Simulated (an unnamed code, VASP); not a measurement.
# CsBr: VASP beside the unnamed code

Contents of INCAR:

```
PREC = Accurate
ENCUT = 500
EDIFF = 1E-6
ISMEAR = 0
SIGMA = 0.02
LREAL = False
LASPH = True
NELM = 120
ALGO = Normal
ISIF = 2
LWAVE = False
LCHARG = True
GGA = PE
LELF = True
LVHAR = True
NBANDS = 15
GGA_COMPAT = False
```

KPOINTS

```
regular mesh
0
Gamma
  6 6 6
```

File POSCAR:

```
CsBr
1.0
    4.2534703674      0.0000000000      0.0000000000
    0.0000000000      4.2534703674      0.0000000000
    0.0000000000      0.0000000000      4.2534703674
Cs Br
1 1
Direct
    0.0000000000      0.0000000000      0.0000000000
    0.5000000000      0.5000000000      0.5000000000
```

Input for the unnamed code:

```yaml
crystal:
  lattice:
    - [4.2534703674, 0.0, 0.0]
    - [0.0, 4.2534703674, 0.0]
    - [0.0, 0.0, 4.2534703674]
  atoms:
    - { symbol: Cs, position: [0.0, 0.0, 0.0] }
    - { symbol: Br, position: [0.5, 0.5, 0.5] }
basis:
  ecutwfc: 420
kpoints:
  mp_grid: { grid: [6, 6, 6] }
hamiltonian:
  xc: pbe
scf:
  occupations: { method: gaussian, width: 0.02 }
output:
  forces: true
  stress: true
  eigenvalues: true
```

Alike in both runs: task single point; functional PBE; k mesh 6 × 6 × 6; occupations gaussian, width 0.02 eV; no spin polarisation.

```csv
,VASP,unnamed code
version,VASP 6.6.1,unnamed code
potentials or method,"VASP PAW PBE potentials, release 64 (Cs_sv, Br), cutoff 500 eV","scalar-relativistic, plane waves, PAW"
valence electrons in the cell,16,16
```

|  | VASP | unnamed code | unnamed code less VASP |
| --- | --- | --- | --- |
| gap on the k mesh at the Fermi level (eV) | 4.60 | 4.62 | +0.011 |
| least direct gap on the mesh (eV) | 4.60 | 4.62 | +0.011 |
| pressure (GPa) | 1.5 | 1.5 | -0.05 |

Spin-orbit coupling is off throughout.

Time and hardware:

- unnamed code: 1.4 s of wall time on 1 thread of an Arm Neoverse V1, started by `dft run input.yaml --threads 1 --pin off --max-ram 2560MiB --backend cpu --events-out ev --progress --plain --runs-dir out`.

Each time is that of a single run on a host shared with other jobs, which can slow it. A run may also have computed things that aren't shown. The unnamed code was a development build.
